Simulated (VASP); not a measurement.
# Ho3N (P-3m1) in VASP: single point with PBE

Aim: the single point of Ho3N with PBE.

Everything below comes from runs of VASP 6.6.1. Logs are shortened: lines on timing, memory, paths and dates and some standing lists are left out, and cuts for length are marked.

### Step 1. The cell of the first run

The structure is trigonal, space group P-3m1 (No. 164). Conventional cell: a = 4.456 Å, b = 4.456 Å, c = 4.907 Å, α = 90.00°, β = 90.00°, γ = 120.00°. Within 3.6 Å of Ho (site symmetry 3m) lie 3 N at 2.69 Å and 6 Ho at 3.02 to 3.06 Å. Within 3.2 Å of Ho (site symmetry -3m) lie 2 N at 2.45 Å and 6 Ho at 3.06 Å. N (site symmetry -3m) has 8 Ho at 2.45 to 2.69 Å within 3.2 Å.

The cell was built from a structure type or drawn by symmetry, and may not be a known phase.

### Step 2. Single point, PBE

File INCAR:

```
SYSTEM = Ho3N
PREC     = Accurate       ! precision mode
ENCUT    = 600            ! plane-wave cutoff, eV
EDIFF    = 1E-6           ! SCF threshold, eV
ISMEAR   = 0              ! smearing method
SIGMA    = 0.2            ! smearing width, eV
LREAL    = .FALSE.        ! projectors in reciprocal space
LASPH    = .TRUE.         ! aspherical terms in the spheres
NELM     = 200            ! most SCF steps
ALGO     = Normal         ! electronic algorithm
ISIF     = 2              ! what is computed and relaxed
LWAVE    = .FALSE.        ! write WAVECAR
LCHARG   = .FALSE.        ! write CHGCAR
GGA      = PE             ! functional
NBANDS   = 24             ! bands
GGA_COMPAT= .FALSE.      
LMAXMIX  = 6              ! l up to which the mixer works
```

File KPOINTS:

```
regular mesh
0
G
  5 5 4
  0 0 0
```

File POSCAR:

```
Ho3N
1.0
    4.4562613538      0.0000000000      0.0000000000
   -2.2281306769      3.8592355383      0.0000000000
    0.0000000000      0.0000000000      4.9074821172
Ho N
3 1
Direct
    0.3333333333      0.6666666667      0.6619452175
    0.6666666667      0.3333333333      0.3380547825
    0.0000000000      0.0000000000      0.0000000000
    0.0000000000      0.0000000000      0.5000000000
```

Potentials or basis: VASP PAW PBE potentials, release 64 (Ho_3, N), 4f in core.

Run with:

```bash
cat potpaw_PBE.64/Ho_3/POTCAR potpaw_PBE.64/N/POTCAR > POTCAR
mpirun -np 1 vasp_std > vasp.out
```

OUTCAR:

```text
SYSTEM = Ho3N
   PREC = Accurate
   ENCUT = 600
   EDIFF = 1E-6
   ISMEAR = 0
   LREAL = .FALSE.
   LASPH = .TRUE.
   NELM = 200
   ISIF = 2
   GGA = PE

 ion  position               nearest neighbor table
   1  0.333  0.667  0.662-   4 2.69   4 2.69   4 2.69   2 3.02   2 3.02   2 3.02   3 3.06   3 3.06
                             3 3.06
   2  0.667  0.333  0.338-   4 2.69   4 2.69   4 2.69   1 3.02   1 3.02   1 3.02   3 3.06   3 3.06
                             3 3.06
   3  0.000  0.000  0.000-   4 2.45   4 2.45   1 3.06   2 3.06   2 3.06   1 3.06   2 3.06   1 3.06

   4  0.000  0.000  0.500-   3 2.45   3 2.45   1 2.69   2 2.69   2 2.69   1 2.69   2 2.69   1 2.69

  LATTYP: Found a hexagonal cell.
 ALAT       =     4.4562613538
 C/A-ratio  =     1.1012554533

  Lattice vectors:

 A1 = (   4.4562613538,   0.0000000000,   0.0000000000)
 A2 = (  -2.2281306769,   3.8592355383,   0.0000000000)
 A3 = (   0.0000000000,   0.0000000000,   4.9074821172)

Analysis of symmetry for initial positions (statically):
=====================================================================
 Subroutine PRICEL returns:
 Original cell was already a primitive cell.

 Routine SETGRP: Setting up the symmetry group for a
 hexagonal supercell.

 Subroutine GETGRP returns: Found 12 space group operations
 (whereof 12 operations were pure point group operations)
 out of a pool of 24 trial point group operations.

The static configuration has the point symmetry D_3d.

Analysis of symmetry for dynamics (positions and initial velocities):
=====================================================================
 Subroutine PRICEL returns:
 Original cell was already a primitive cell.

 Routine SETGRP: Setting up the symmetry group for a
 hexagonal supercell.

 Subroutine GETGRP returns: Found 12 space group operations
 (whereof 12 operations were pure point group operations)
 out of a pool of 24 trial point group operations.

The dynamic configuration has the point symmetry D_3d.

 Subroutine INISYM returns: Found 12 space group operations
 (whereof 12 operations are pure point group operations),
 and found     1 'primitive' translations

----------------------------------------------------------------------------------------

                                     Primitive cell

  volume of cell :      84.3977

  direct lattice vectors                    reciprocal lattice vectors
     4.456261354  0.000000000  0.000000000     0.224403355  0.129559338  0.000000000
[... 82 lines left out ...]
   EDIFF  = 0.1E-05   stopping-criterion for ELM
   LREAL  =      F    real-space projection
   EDIFFG = 0.1E-04   stopping-criterion for IOM
   NSW    =      0    number of steps for IOM
   IBRION =     -1    ionic relax: 0-MD 1-quasi-New 2-CG
   NFREE  =      0    steps in history (QN), initial steepest desc. (CG)
   ISIF   =      2    stress and relaxation
   ISYM   =      2    0-nonsym 1-usesym 2-fastsym
   POTIM  = 0.5000    time-step for ionic-motion
   TEBEG  =    0.0;   TEEND  =   0.0 temperature during run
   PSTRESS=    0.0 pullay stress
   NELECT =      32.0000    total number of electrons
   NUPDOWN=      -1.0000    fix difference up-down
   EMIN   =  10.00;   EMAX   =-10.00  energy-range for DOS
   EFERMI =   0.00;   METHOD = LEGACY
   ISMEAR =     0;   SIGMA  =   0.20  broadening in eV -4-tet -1-fermi 0-gaus
   EFERMI_NEDOS =   21; number of points for ismear=-14 and -15
   IALGO  =     38    algorithm
   IMIX   =      4    mixing-type and parameters
     AMIX     =   0.40;   BMIX     =  1.00
     AMIX_MAG =   1.60;   BMIX_MAG =  1.00
  volume/ion in A,a.u.               =      21.10       142.39
  Fermi-wavevector in a.u.,A,eV,Ry     =   1.184899  2.239134 19.102379  1.403985
  Thomas-Fermi vector in A             =   2.321104
   LORBIT       =      0    0 simple, 1 ext, 2 COOP (PROOUT), +10 PAW based schemes
   GGA     = PE    functional components
   LHFCALC =     F    Hartree Fock is set to
   AEXX    =    0.0000 exact exchange contribution
   IVDW    =     0    specifies the selected vdW correction
   LEPSILON=     F    determine dielectric tensor
   LRPA    =     F    only Hartree local field effects (RPA)
 non-spin polarized calculation
 Gauss-broadening in eV      SIGMA  =   0.20
  energy-cutoff  :      600.00
  volume of cell :       84.40
 maximum number of plane-waves:      2845
 NGX is ok and might be reduce to    36
   NGX = 17   NGY = 17   NGZ = 19

 number of electron      31.9999999 magnetization

 Free energy of the ion-electron system (eV)
  ---------------------------------------------------
  ext. energy  EPLUGINS =         0.00000000
  ---------------------------------------------------
  free energy    TOTEN  =       -21.96595981 eV

  energy without entropy =      -21.88004157  energy(sigma->0) =      -21.92300069

 E-fermi :   4.2988     XC(G=0): -10.7441

 val. band max:        4.2658228486   @ k =   0.2000   0.2000   0.5000
 cond. band min:       4.3313749532   @ k =   0.4000   0.0000   0.2500
 fundamental gap:      0.0655521045
 Fermi energy:         4.2988401359

 k-point     1 :       0.0000    0.0000    0.0000
  band No.  band energies     occupation
      1     -20.1723      2.00000
      2     -20.1723      2.00000
      3     -20.0441      2.00000
      4     -19.9262      2.00000
      5     -19.9262      2.00000
      6     -19.8633      2.00000
[... 448 lines left out ...]
     23       7.5908      0.00000
     24       8.1227      0.00000

------------------------ aborting loop because EDIFF is reached ----------------------------------------

  FORCE on cell =-STRESS in cart. coord.  units (eV):
  Direction    XX          YY          ZZ          XY          YZ          ZX
  --------------------------------------------------------------------------------------
  -------------------------------------------------------------------------------------
  Total        0.0625389      0.0625389      0.3676942      0.0000000     -0.0000000      0.0000000
  in kB        1.1872167      1.1872167      6.9801811      0.0000000     -0.0000000      0.0000000
  external PRESSURE =       3.1182048 kB  Pullay stress =       0.0000000 kB

 VOLUME and BASIS-vectors are now :
 -----------------------------------------------------------------------------
  energy-cutoff  :      600.00
  volume of cell :       84.40
      direct lattice vectors                 reciprocal lattice vectors
     4.456261354  0.000000000  0.000000000     0.224403355  0.129559338  0.000000000
    -2.228130677  3.859235538  0.000000000     0.000000000  0.259118675  0.000000000
     0.000000000  0.000000000  4.907482117     0.000000000  0.000000000  0.203770483

 POSITION                                       TOTAL-FORCE (eV/Angst)
 -----------------------------------------------------------------------------------
     -0.00000      2.57282      3.24848        -0.000000      0.000000      0.056607
      2.22813      1.28641      1.65900        -0.000000     -0.000000     -0.056607
      0.00000      0.00000      0.00000        -0.000000      0.000000      0.000000
      0.00000      0.00000      2.45374         0.000000      0.000000      0.000000
 -----------------------------------------------------------------------------------
    total drift:                                0.000000      0.000000     -0.000000

  FREE ENERGIE OF THE ION-ELECTRON SYSTEM (eV)
  ---------------------------------------------------
  free  energy   TOTEN  =       -21.9659598145 eV

  energy  without entropy=      -21.8800415740  energy(sigma->0) =      -21.92300069
```

Run time: 44 s. Hardware: 1 thread of Intel Xeon Platinum 8259CL at 2.50GHz (Skylake/Cascade Lake), shared host; peak memory 0.23 GiB.

What came out:

```yaml
Free_energy: -21.9660 eV
Pressure: 0.3 GPa
Largest_force: 0.057 eV/Å
Band_gap_on_the_k_mesh: zero (bands 16 and 17 overlap by 0.74 eV)
```

Forces in eV/Å, atoms in the order of the input:
```
Ho   0.000  0.000  0.057
Ho   0.000  0.000 -0.057
Ho   0.000  0.000  0.000
N    0.000  0.000  0.000
```

Stress tensor (GPa, compression positive):
```
0.12 0.00 0.00
0.00 0.12 0.00
0.00 0.00 0.70
```

Caveat: spin-orbit coupling is left out, which moves the levels of the heavy elements; the 4f electrons are frozen in the core, so they carry no moment and show no levels; the run has no spin polarisation. With open d or f shells a metallic result of PBE can be an artefact of self-interaction; +U or a hybrid may open a gap.
